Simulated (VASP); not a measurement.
A run of VASP 6.6.1 is set up as follows.

File INCAR:

```
SYSTEM = BN
PREC = Accurate ; ENCUT = 520
EDIFF = 1E-6 ; ISMEAR = 0
SIGMA = 0.02 ; LREAL = .FALSE.
LASPH = .TRUE. ; NELM = 120
ALGO = Normal ; ISIF = 2
LWAVE = .FALSE. ; LCHARG = .FALSE.
LDIPOL = .TRUE. ; IDIPOL = 3
DIPOL = 0.5 0.5 0.500 ; NBANDS = 11
GGA_COMPAT = .FALSE. ; NELMDL = -8
```

File KPOINTS:

```
Automatic mesh
0
G
  12 12 1
  0 0 0
```

File POSCAR:

```
BN
1.0
    2.3490000000      0.0000000000      0.0000000000
   -1.1745000000      2.0342936735      0.0000000000
    0.0000000000      0.0000000000     28.0000000000
B N
1 1
Direct
    0.3333333333      0.6666666667      0.5101964286
    0.6666666667      0.3333333333      0.4898035714
```

Potentials or basis: VASP PAW LDA potentials, release 64 (B, N).

Command:

```console
$ cat potpaw_LDA.64/B/POTCAR potpaw_LDA.64/N/POTCAR > POTCAR
$ mpirun -np 1 vasp_std > vasp.out
```

Predict the band gap on the k mesh.

0.16 eV, direct.

Predict the largest force.

8.500 eV/Å.

Forces on the atoms (eV/Å):
```
B    0.000  0.000 -8.500
N    0.000  0.000  8.500
```

The LDA single point behind this (2 atoms in its input) took 33 s (wall time) on one MPI rank of Intel Xeon Platinum 8375C (Ice Lake). The host was shared with other jobs.
